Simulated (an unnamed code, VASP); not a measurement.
Two plane-wave programs on SrTi2O4

Contents of INCAR:

```
SYSTEM = SrTi2O4
  PREC = Accurate
  ENCUT = 600
  EDIFF = 1E-6
  ISMEAR = 0
  SIGMA = 0.15
  LREAL = .FALSE.
  LASPH = .TRUE.
  NELM = 150
  ALGO = Normal
  ISIF = 3
  LWAVE = .FALSE.
  LCHARG = .FALSE.
  ISPIN = 2
  MAGMOM = 0 0 1 1 1 1 0 0 0 0 0 0 0 0
  LORBIT = 11
  LMAXMIX = 4
  GGA = PE
  IBRION = 2
  NSW = 36
  EDIFFG = -0.08
```

KPOINTS

```
regular mesh
0
G
  3 3 3
  0 0 0
```

File POSCAR:

```
SrTi2O4
1.0
    0.0000000000      4.4850000000      4.4850000000
    4.4850000000      0.0000000000      4.4850000000
    4.4850000000      4.4850000000      0.0000000000
Sr Ti O
2 4 8
Direct
    0.7500000000      0.7500000000      0.7500000000
    0.5000000000      0.5000000000      0.5000000000
    0.1250000000      0.1250000000      0.6250000000
    0.6250000000      0.1250000000      0.1250000000
    0.1250000000      0.6250000000      0.1250000000
    0.1250000000      0.1250000000      0.1250000000
    0.8950000000      0.8950000000      0.8950000000
    0.8950000000      0.3150000000      0.8950000000
    0.3150000000      0.8950000000      0.8950000000
    0.3550000000      0.3550000000      0.9350000000
    0.8950000000      0.8950000000      0.3150000000
    0.3550000000      0.9350000000      0.3550000000
    0.9350000000      0.3550000000      0.3550000000
    0.3550000000      0.3550000000      0.3550000000
```

Input for the unnamed code:

```yaml
crystal:
  lattice:
    - [0.0, 4.485, 4.485]
    - [4.485, 0.0, 4.485]
    - [4.485, 4.485, 0.0]
  atoms:
    - { symbol: Sr, position: [0.75, 0.75, 0.75] }
    - { symbol: Sr, position: [0.5, 0.5, 0.5] }
    - { symbol: Ti, position: [0.125, 0.125, 0.625], spin: 1.0 }
    - { symbol: Ti, position: [0.625, 0.125, 0.125], spin: 1.0 }
    - { symbol: Ti, position: [0.125, 0.625, 0.125], spin: 1.0 }
    - { symbol: Ti, position: [0.125, 0.125, 0.125], spin: 1.0 }
    - { symbol: O, position: [0.895, 0.895, 0.895] }
    - { symbol: O, position: [0.895, 0.315, 0.895] }
    - { symbol: O, position: [0.315, 0.895, 0.895] }
    - { symbol: O, position: [0.355, 0.355, 0.935] }
    - { symbol: O, position: [0.895, 0.895, 0.315] }
    - { symbol: O, position: [0.355, 0.935, 0.355] }
    - { symbol: O, position: [0.935, 0.355, 0.355] }
    - { symbol: O, position: [0.355, 0.355, 0.355] }
basis:
  ecutwfc: 420
kpoints:
  mp_grid: { grid: [3, 3, 3] }
hamiltonian:
  xc: pbe
scf:
  occupations: { method: gaussian, width: 0.15 }
  lower_state_search: "off"
output:
  forces: true
  stress: true
  eigenvalues: true
  populations: true
magnetization:
  spin_polarized: true
relax:
  adjacent_minimum: "off"
  f_tol: 0.08
  max_steps: 16
  cell: { stress_tol: 0.8 }
```

Alike in both runs: task relaxation of cell and atoms; functional PBE; k mesh 3 × 3 × 3; occupations gaussian, width 0.15 eV; collinear spin.

|  | VASP | unnamed code |
| --- | --- | --- |
| version | VASP 6.6.1 | unnamed code |
| potentials or method | VASP PAW PBE potentials, release 64 (Sr_sv, Ti_sv, O) | scalar-relativistic, plane waves, PAW |
| plane-wave cutoff (eV) | 600 | 420 |
| valence electrons in the cell | 116 | 116 |

```tsv
	VASP	unnamed code	unnamed code less VASP
gap on the k mesh at the Fermi level, each at its own relaxed structure (eV)	none	none	-
net moment per atom (μB)	0.11	0.11	-0.007
size of the moment on the site where the two differ most (μB)	0.33	0.25	-0.082
relaxed volume (Å³/atom)	13.30	13.24	-0.062
relaxed length of the cell vector where the two differ most in proportion (Å)	6.410	6.400	-0.0100
```

Site moments also hang on the region over which each program counts them. A gap of «none» marks a metal or a gap that the smearing closes.

The k mesh is coarse, so the values compare programs but aren't converged.

How long it took:

|  | unnamed code | VASP |
| --- | --- | --- |
| wall time | 34 s | not given |
| run on | 1 thread | 1 core |
| processor | Intel Xeon 6975P-C (Granite Rapids) | Intel Xeon 6975P-C (Granite Rapids) |
| launch command | `dft run input.yaml --threads 1 --pin off --max-ram 2560MiB --backend cpu --events-out ev --progress --plain --runs-dir out` | `mpirun -np 1 vasp_std > vasp.out` |

Each run was timed once on a host shared with other jobs, which can slow it. The unnamed code's time covers its whole relaxation, of 4 steps. The unnamed code was a development build. These times show the scale of the cost.
